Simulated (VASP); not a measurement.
# TiN (Fm-3m) in VASP: notebook

The runs below take TiN through single point, with LDA.

All numbers are computed with VASP 6.6.1; they aren't measurements. Logs are shortened: lines on timing, memory, paths and dates and some standing lists are left out, and cuts for length are marked.

### 1 The cell of the first run

The structure is cubic, space group Fm-3m (No. 225). The conventional cell has a = 4.173 Å, b = 4.173 Å, c = 4.173 Å, α = 90.00°, β = 90.00°, γ = 90.00°. Within 2.8 Å of Ti (site symmetry m-3m) lie 6 N at 2.09 Å. Within 2.8 Å of N (site symmetry m-3m) lie 6 Ti at 2.09 Å.

### 2 Single point, LDA

INCAR

```
PREC     = Accurate       # precision mode
ENCUT    = 1330           # plane-wave cutoff, eV
EDIFF    = 1E-6           # SCF threshold, eV
ISMEAR   = -1             # smearing method
SIGMA    = 0.15           # smearing width, eV
LREAL    = False          # projectors in reciprocal space
LASPH    = True           # aspherical terms in the spheres
NELM     = 120            # most SCF steps
ALGO     = Normal         # electronic algorithm
ISIF     = 2              # what is computed and relaxed
LWAVE    = False          # write WAVECAR
LCHARG   = True           # write CHGCAR
GGA      = CA             # functional
LELF     = True           # ELF
LVHAR    = True         
NBANDS   = 16             # bands
GGA_COMPAT= False
```

KPOINTS

```
regular mesh
0
Gamma
  16 16 16
```

POSCAR

```
TiN
1.0
    0.0000000000      2.0865879594      2.0865879594
    2.0865879594      0.0000000000      2.0865879594
    2.0865879594      2.0865879594      0.0000000000
Ti N
1 1
Direct
    0.0000000000      0.0000000000      0.0000000000
    0.5000000000      0.5000000000      0.5000000000
```

Potentials or basis: VASP PAW LDA potentials, release 64 (Ti_sv, N_h).

Started as:

```console
> cat potpaw_LDA.64/Ti_sv/POTCAR potpaw_LDA.64/N_h/POTCAR > POTCAR
> mpirun -np 1 vasp_std > vasp.out
```

OUTCAR:

```text
PREC = Accurate
   ENCUT = 1330
   EDIFF = 1E-6
   ISMEAR = -1
   LREAL = False
   LASPH = True
   NELM = 120
   ISIF = 2
   GGA = CA

 ion  position               nearest neighbor table
   1  0.000  0.000  0.000-   2 2.09   2 2.09   2 2.09   2 2.09   2 2.09   2 2.09
   2  0.500  0.500  0.500-   1 2.09   1 2.09   1 2.09   1 2.09   1 2.09   1 2.09

  LATTYP: Found a face centered cubic cell.
 ALAT       =     4.1731759188

  Lattice vectors:

 A1 = (   0.0000000000,   2.0865879594,   2.0865879594)
 A2 = (   2.0865879594,   0.0000000000,   2.0865879594)
 A3 = (   2.0865879594,   2.0865879594,   0.0000000000)

Analysis of symmetry for initial positions (statically):
=====================================================================
 Subroutine PRICEL returns:
 Original cell was already a primitive cell.

 Routine SETGRP: Setting up the symmetry group for a
 face centered cubic supercell.

 Subroutine GETGRP returns: Found 48 space group operations
 (whereof 48 operations were pure point group operations)
 out of a pool of 48 trial point group operations.

The static configuration has the point symmetry O_h .

Analysis of symmetry for dynamics (positions and initial velocities):
=====================================================================
 Subroutine PRICEL returns:
 Original cell was already a primitive cell.

 Routine SETGRP: Setting up the symmetry group for a
 face centered cubic supercell.

 Subroutine GETGRP returns: Found 48 space group operations
 (whereof 48 operations were pure point group operations)
 out of a pool of 48 trial point group operations.

The dynamic configuration has the point symmetry O_h .

 Subroutine INISYM returns: Found 48 space group operations
 (whereof 48 operations are pure point group operations),
 and found     1 'primitive' translations

----------------------------------------------------------------------------------------

                                     Primitive cell

  volume of cell :      18.1694

  direct lattice vectors                    reciprocal lattice vectors
     0.000000000  2.086587959  2.086587959    -0.239625652  0.239625652  0.239625652
     2.086587959  0.000000000  2.086587959     0.239625652 -0.239625652  0.239625652
     2.086587959  2.086587959  0.000000000     0.239625652  0.239625652 -0.239625652

  length of vectors
     2.950880991  2.950880991  2.950880991     0.415043804  0.415043804  0.415043804

  position of ions in fractional coordinates (direct lattice)
     0.000000000  0.000000000  0.000000000
[... 72 lines left out ...]
   ISPIN  =      1    spin polarized calculation?
   LNONCOLLINEAR =      F non collinear calculations
   LSORBIT =      F    spin-orbit coupling
   LASPH  =      T    aspherical Exc in radial PAW
   ENCUT  = 1330.0 eV  97.75 Ry    9.89 a.u.   8.77  8.77  8.77*2*pi/ulx,y,z
   NELM   =    120;   NELMIN=  2; NELMDL= -5     # of ELM steps
   EDIFF  = 0.1E-05   stopping-criterion for ELM
   LREAL  =      F    real-space projection
   EDIFFG = 0.1E-04   stopping-criterion for IOM
   NSW    =      0    number of steps for IOM
   IBRION =     -1    ionic relax: 0-MD 1-quasi-New 2-CG
   NFREE  =      0    steps in history (QN), initial steepest desc. (CG)
   ISIF   =      2    stress and relaxation
   ISYM   =      2    0-nonsym 1-usesym 2-fastsym
   POTIM  = 0.5000    time-step for ionic-motion
   TEBEG  =    0.0;   TEEND  =   0.0 temperature during run
   PSTRESS=    0.0 pullay stress
   NELECT =      17.0000    total number of electrons
   NUPDOWN=      -1.0000    fix difference up-down
   EMIN   =  10.00;   EMAX   =-10.00  energy-range for DOS
   EFERMI =   0.00;   METHOD = LEGACY
   ISMEAR =    -1;   SIGMA  =   0.15  broadening in eV -4-tet -1-fermi 0-gaus
   EFERMI_NEDOS =   21; number of points for ismear=-14 and -15
   IALGO  =     38    algorithm
   IMIX   =      4    mixing-type and parameters
     AMIX     =   0.40;   BMIX     =  1.00
     AMIX_MAG =   1.60;   BMIX_MAG =  1.00
  volume/ion in A,a.u.               =       9.08        61.31
  Fermi-wavevector in a.u.,A,eV,Ry     =   1.601196  3.025821 34.882998  2.563828
  Thomas-Fermi vector in A             =   2.698212
   LORBIT       =      0    0 simple, 1 ext, 2 COOP (PROOUT), +10 PAW based schemes
   GGA     = CA    functional components
   LHFCALC =     F    Hartree Fock is set to
   AEXX    =    0.0000 exact exchange contribution
   IVDW    =     0    specifies the selected vdW correction
   LEPSILON=     F    determine dielectric tensor
   LRPA    =     F    only Hartree local field effects (RPA)
 non-spin polarized calculation
  energy-cutoff  :     1330.00
  volume of cell :       18.17
 maximum number of plane-waves:      2018
   NGX = 17   NGY = 17   NGZ = 17

 number of electron      17.0000000 magnetization

 Free energy of the ion-electron system (eV)
  ---------------------------------------------------
  ext. energy  EPLUGINS =         0.00000000
  ---------------------------------------------------
  free energy    TOTEN  =       -21.70553978 eV

  energy without entropy =      -21.64757206  energy(sigma->0) =      -21.67655592

 E-fermi :  12.2201     XC(G=0): -13.6592

 val. band max:       12.2198351223   @ k =   0.1250   0.0000   0.0000
 cond. band min:      12.2235321303   @ k =  -0.3750   0.4375   0.1875
 fundamental gap:      0.0036970080
 Fermi energy:        12.2200573899

 k-point     1 :       0.0000    0.0000    0.0000
  band No.  band energies     occupation
      1     -44.8293      2.00000
      2     -21.1457      2.00000
      3     -21.1457      2.00000
      4     -21.1457      2.00000
      5      -4.8850      2.00000
      6      10.1821      2.00000
[... 433 lines left out ...]
      3     -21.1652      2.00000
      4     -21.1466      2.00000
      5      -4.6637      2.00000
      6       9.0588      2.00000
[... 8 lines left out ...]
     15      25.7688      0.00000
     16      31.9529      0.00000

 [... further k-points ...]
[... 5 lines left out ...]
  --------------------------------------------------------------------------------------
  -------------------------------------------------------------------------------------
  Total        0.1115723      0.1115723      0.1115723     -0.0000000     -0.0000000      0.0000000
  in kB        9.8384538      9.8384538      9.8384538     -0.0000000     -0.0000000      0.0000000
  external PRESSURE =       9.8384538 kB  Pullay stress =       0.0000000 kB

 VOLUME and BASIS-vectors are now :
 -----------------------------------------------------------------------------
  energy-cutoff  :     1330.00
  volume of cell :       18.17
      direct lattice vectors                 reciprocal lattice vectors
     0.000000000  2.086587959  2.086587959    -0.239625652  0.239625652  0.239625652
     2.086587959  0.000000000  2.086587959     0.239625652 -0.239625652  0.239625652
     2.086587959  2.086587959  0.000000000     0.239625652  0.239625652 -0.239625652

 POSITION                                       TOTAL-FORCE (eV/Angst)
 -----------------------------------------------------------------------------------
      0.00000      0.00000      0.00000         0.000000      0.000000     -0.000000
      2.08659      2.08659      2.08659        -0.000000     -0.000000      0.000000
 -----------------------------------------------------------------------------------
    total drift:                                0.000000      0.000000      0.000000

  FREE ENERGIE OF THE ION-ELECTRON SYSTEM (eV)
  ---------------------------------------------------
  free  energy   TOTEN  =       -21.7055397811 eV

  energy  without entropy=      -21.6475720554  energy(sigma->0) =      -21.67655592
```

stdout:

```text
POSCAR found type information on POSCAR TiN
 POSCAR found :  2 types and       2 ions
 scaLAPACK will be used
 LDA part: xc-table for (Slater(with rela. corr.)+CA(PZ))
 , standard interpolation
 POSCAR, INCAR and KPOINTS ok, starting setup
 FFT: planning ... GRIDC
 FFT: planning ... GRID_SOFT
 FFT: planning ... GRID
 WAVECAR not read
 entering main loop
```

Run time: 3.4 min. Hardware: 1 thread of Intel Xeon Platinum 8375C at 2.90GHz (Ice Lake), shared host; peak memory 0.3 GiB.

Results:

```yaml
Free_energy: -21.7055 eV
Pressure: 1.0 GPa
Band_gap_on_the_k_mesh: zero (an odd number of electrons rules out a gap without spin polarisation)
```

Caveat: an odd number of electrons without spin polarisation forces a metal; a magnetic or distorted state may lie lower.

### 3 Single point, LDA

INCAR

```
SYSTEM = TiN
PREC     = Accurate       ! precision mode
ENCUT    = 1330           ! plane-wave cutoff, eV
EDIFF    = 1E-6           ! SCF threshold, eV
ISMEAR   = 0              ! smearing method
SIGMA    = 0.1            ! smearing width, eV
LREAL    = .FALSE.        ! projectors in reciprocal space
LASPH    = .TRUE.         ! aspherical terms in the spheres
NELM     = 120            ! most SCF steps
ALGO     = Normal         ! electronic algorithm
ISIF     = 2              ! what is computed and relaxed
LWAVE    = .FALSE.        ! write WAVECAR
LCHARG   = .FALSE.        ! write CHGCAR
NBANDS   = 16             ! bands
GGA_COMPAT= .FALSE.
```

KPOINTS

```
regular mesh
0
G
  8 8 8
  0 0 0
```

POSCAR

```
TiN
1.0
    0.0000000000      2.0862956343      2.0862956343
    2.0862956343      0.0000000000      2.0862956343
    2.0862956343      2.0862956343      0.0000000000
Ti N
1 1
Direct
    0.0000000000      0.0000000000      0.0000000000
    0.5000000000      0.5000000000      0.5000000000
```

Potentials or basis: VASP PAW LDA potentials, release 64 (Ti_sv, N_h).

Started as:

```console
> cat potpaw_LDA.64/Ti_sv/POTCAR potpaw_LDA.64/N_h/POTCAR > POTCAR
> mpirun -np 1 vasp_std > vasp.out
```

Run time: 33 s. Hardware: 1 thread of AMD EPYC 7R13 (Zen 3), shared host; peak memory 0.17 GiB.

Results (log left out):

```
Free energy            : -21.6659 eV
Pressure               : 1.0 GPa
Band gap on the k mesh : zero (an odd number of electrons rules out a gap without spin polarisation)
```

Levels at points of the mesh, in eV from the Fermi level:
```tsv
k point	band 6	band 7	band 8	band 9	band 10	band 11	band 12	band 13
(0.00, 0.00, 0.00)	-2.08	-2.08	-2.08	-0.70	-0.70	-0.70	0.59	0.59
(0.50, 0.00, 0.00)	-8.39	-5.76	-5.76	1.81	1.81	2.55	6.14	6.14
(0.50, 0.50, 0.00)	-5.89	-3.33	-3.27	-3.27	1.75	2.58	2.58	4.04
```

Caveat: an odd number of electrons without spin polarisation forces a metal; a magnetic or distorted state may lie lower.

The gap in the log of VASP goes by the Fermi energy; the results here count the filled bands.